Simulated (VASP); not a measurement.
A run of VASP 6.6.1 is set up as follows.

Contents of INCAR:

```
SYSTEM = SnO
PREC     = Accurate       ! precision mode
ENCUT    = 520            ! plane-wave cutoff, eV
EDIFF    = 1E-6           ! SCF threshold, eV
ISMEAR   = 0              ! smearing method
SIGMA    = 0.1            ! smearing width, eV
LREAL    = Auto         
LASPH    = .True.         ! aspherical terms in the spheres
NELM     = 60             ! most SCF steps
ALGO     = Normal         ! electronic algorithm
ISIF     = 2              ! what is computed and relaxed
LWAVE    = .False.        ! write WAVECAR
LCHARG   = .False.        ! write CHGCAR
GGA      = PE             ! functional
IVDW     = 12             ! dispersion correction
NBANDS   = 105            ! bands
ISYM     = 0
```

The input KPOINTS:

```
Automatic mesh
0
Gamma
  3 3 2
  0 0 0
```

Contents of POSCAR:

```
SnO
1.0
    5.9441251611     -0.3998637161     -0.4887241171
   -0.4581475493      7.0082700459     -0.2016849276
   -0.4638407680     -0.1963813665      8.5110156850
Sn O
9 9
Direct
    0.3486825411      0.2948517375      0.8268818603
    0.1251492069      0.7520710715      0.8520583249
    0.3762318789      0.5829889490      0.3278030132
    0.0376124177      0.9371534029      0.4770325821
    0.8966449479      0.3679561752      0.0727277580
    0.3855805051      0.1143153841      0.2350288844
    0.7013694060      0.8167865087      0.0790629728
    0.5937389869      0.9242292849      0.6670209544
    0.8464323937      0.4184435698      0.5259045270
    0.6766679258      0.1196775624      0.1138286782
    0.1928934261      0.0236615134      0.7114351425
    0.3665977177      0.8056161128      0.1621326810
    0.0297218335      0.4620289401      0.3181957176
    0.1852417598      0.2211760610      0.0375249671
    0.4922902386      0.7661167535      0.8549437513
    0.8271821706      0.7195261602      0.5792319752
    0.1074561985      0.4638460269      0.7251783950
    0.3201499195      0.7752039344      0.5046141571
```

Potentials or basis: VASP PAW PBE potentials, release 64 (Sn_d, O).

Run with:

```bash
$ cat potpaw_PBE.64/Sn_d/POTCAR potpaw_PBE.64/O/POTCAR > POTCAR
$ mpirun -np 1 vasp_std > vasp.out
```

Question: Estimate the largest force.

Answer: 0.095 eV/Å.

Question: What does it give for the dispersion energy per atom?

Answer: -0.211 eV.

Question: Estimate the band gap on the k mesh.

Answer: 1.47 eV (least direct gap 1.52 eV).

Question: Estimate the pressure.

Answer: 0.2 GPa.

Forces on the atoms (eV/Å):
```
Sn   0.065  0.020  0.019
Sn  -0.059  0.016  0.031
Sn   0.055 -0.061 -0.003
Sn  -0.045  0.051 -0.064
Sn  -0.015  0.064 -0.045
Sn  -0.037  0.003  0.059
Sn   0.082 -0.041  0.025
Sn   0.046  0.060 -0.008
Sn  -0.021 -0.054 -0.017
O    0.005 -0.005 -0.012
O    0.005 -0.019  0.015
O   -0.028  0.006 -0.006
O   -0.018  0.001  0.012
O   -0.014 -0.006 -0.015
O   -0.015 -0.036  0.000
O    0.001 -0.007  0.006
O   -0.001 -0.006 -0.011
O   -0.006  0.011  0.012
```

Caveat: the atoms stand as in a frame of molecular dynamics; spin-orbit coupling is left out, which moves the levels of the heavy elements.

Time and hardware: the PBE+D3(BJ) single point behind this (18 atoms in its input) took 11 min of wall time on one MPI rank of AMD EPYC 7R13 (Zen 3). The host was shared, so the time is rough.
